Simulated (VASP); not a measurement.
**MoSe2: relaxation of the atoms with PBEsol**

System: MoSe2, a slab with vacuum.

```
Mo Se
1.0
     3.20215    0.00000    0.00000
    -1.60107    2.77314    0.00000
     0.00000    0.00000   18.00000
Mo Se
1 2
Direct
  0.33333 0.66667 0.50000
  0.66667 0.33333 0.59240
  0.66667 0.33333 0.40760
```

```yaml
Program: VASP 6.6.1
Task: relaxation of the atoms
Functional: PBEsol
Potentials_or_basis: VASP PAW PBE potentials, release 64 (Mo_sv, Se)
Cutoff: 450 eV
k_mesh: 9 × 9 × 1
Occupations: fermi-dirac, width 0.05 eV
Spin: no spin polarisation
Dipole_correction: no
Further_INCAR_settings: ALGO = Normal; EDIFF = 1e-07; NELMDL = -8; IBRION = 2; EDIFFG = -0.03; NSW = 100
```

The energy gained by relaxing is 4.4 meV/atom and the ionic steps are 3. The band gap on the k mesh is 1.57 eV (least direct gap 1.81 eV).

The path:
| step | energy change (eV) | largest force (eV/Å) | pressure (GPa) |
| --- | --- | --- | --- |
| 1 | 0.0000 | 0.4865 | 2.12 |
| 2 | -0.0129 | 0.0665 | 1.30 |
| 3 | -0.0131 | 0.0004 | 1.17 |

Final structure:
```yaml
crystal:
  lattice:
    - [3.20215, 0.00000, 0.00000]
    - [-1.60107, 2.77314, 0.00000]
    - [0.00000, 0.00000, 18.00000]
  atoms:
    - { symbol: Mo, position: [0.33333, 0.66667, 0.50000] }
    - { symbol: Se, position: [0.66667, 0.33333, 0.59392] }
    - { symbol: Se, position: [0.66667, 0.33333, 0.40608] }
```

Levels at points of the mesh, in eV from the valence-band top:
```csv
k point,band 9,band 10,band 11,band 12,band 13,band 14,band 15,band 16,band 17
"(0.00, 0.00, 0.00)",-2.02,-2.02,-0.95,-0.95,-0.62,3.17,3.17,3.39,3.39
```

It used 90 s of CPU time on 1 thread of Intel(R) Xeon(R) Processor (Emerald Rapids), on a shared host.

Caveat: there is no dipole correction, which matters where the two faces differ; the PAW data sets were made with another functional, which shifts forces and pressure a little.
